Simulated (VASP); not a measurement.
Wanted: the native input for a VASP 6.6.1 run.

```
Task                   : single point
Functional             : PBE
Potentials or basis    : VASP PAW PBE potentials, release 64 (Zr_sv)
Cutoff                 : 500 eV
k mesh                 : 12 × 12 × 8
Occupations            : gaussian, width 0.15 eV
Spin                   : no spin polarisation
Dipole correction      : no
Further INCAR settings : ALGO = Normal; EDIFF = 1e-06; NBANDS = 19
```

The structure of Zr lies in POSCAR:

```
Zr
1.0
    3.4919173180      0.1101683412      0.1095729286
   -1.6505500768      2.7375206702     -0.0987017447
    0.1752033424     -0.0810819429      5.1556774715
Zr
2
Direct
    0.3139432914      0.6472708311      0.2505061422
    0.6860567086      0.3527291689      0.7494938578
```

The input as run:

INCAR

```
SYSTEM = Zr
ALGO = Normal ; EDIFF = 1E-6
ENCUT = 500 ; GGA = PE
GGA_COMPAT = .FALSE. ; ISIF = 2
ISMEAR = 0 ; LASPH = .TRUE.
LCHARG = .FALSE. ; LREAL = .FALSE.
LWAVE = .FALSE. ; NBANDS = 19
NELM = 120 ; PREC = Accurate
SIGMA = 0.15
```

KPOINTS

```
k-points
0
G
  12 12 8
  0 0 0
```

Potentials or basis: VASP PAW PBE potentials, release 64 (Zr_sv).

Command:

```sh
$ cat potpaw_PBE.64/Zr_sv/POTCAR > POTCAR
$ mpirun -np 1 vasp_std > vasp.out
```

Results of the run:

| Item | Value |
| --- | --- |
| Pressure | -5.7 GPa |
| Band gap on the k mesh | zero (bands 12 and 13 overlap by 1.15 eV) |

Caveat: the cell stands under tension.

Run time: 4 min on 1 thread of Oxide Virtual Turin-like Processor, on a shared host, peak memory 0.47 GiB.
